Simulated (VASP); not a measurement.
# AlAg: single point with LDA

Crystal: AlAg.

```
CELL_PARAMETERS angstrom
2.92639 0.00000 0.00000
-1.46319 2.53433 0.00000
0.00000 0.00000 4.42760
ATOMIC_POSITIONS crystal
Al 0.98967 0.97851 0.49531
Ag 0.67650 0.27789 0.01839
```

| Quantity | Value |
| --- | --- |
| Program | VASP 6.6.1 |
| Task | single point |
| Functional | LDA |
| Potentials or basis | VASP PAW LDA potentials, release 64 (Al, Ag) |
| Cutoff | 520 eV |
| k mesh | 7 × 7 × 4 |
| Occupations | fermi-dirac, width 0.1 eV |
| Spin | no spin polarisation |
| Dipole correction | no |
| Further INCAR settings | ALGO = Normal; EDIFF = 1e-06; NBANDS = 14 |

```json
{
 "Pressure": "-3.9 GPa",
 "Largest force": "0.526 eV/Å",
 "Band gap on the k mesh": "zero (band 7 reaches 9.41 eV, above the bottom of band 8 at 8.31 eV)"
}
```

Forces in eV/Å, atoms in the order of the input:
```
Al   0.162 -0.113  0.488
Ag  -0.162  0.113 -0.488
```

Stress tensor (GPa, compression positive):
```
-2.68 -0.09  0.60
-0.09 -2.82 -0.42
 0.60 -0.42 -6.19
```

Levels at points of the mesh, in eV from the Fermi level:
```
           k point  band 3  band 4  band 5  band 6  band 7  band 8  band 9  band 10  band 11  band 12
(0.00, 0.00, 0.00)   -5.70   -5.69   -4.96   -4.88   -2.75    0.16   10.73    10.95    11.65    11.74
(0.00, 0.00, 0.50)   -6.06   -5.70   -5.68   -4.99   -4.92    6.56    9.45    11.15    11.30    12.25
```

It took 48 s on 1 thread of Intel Xeon 8259CL, with other jobs on the host, peak memory 0.17 GiB.
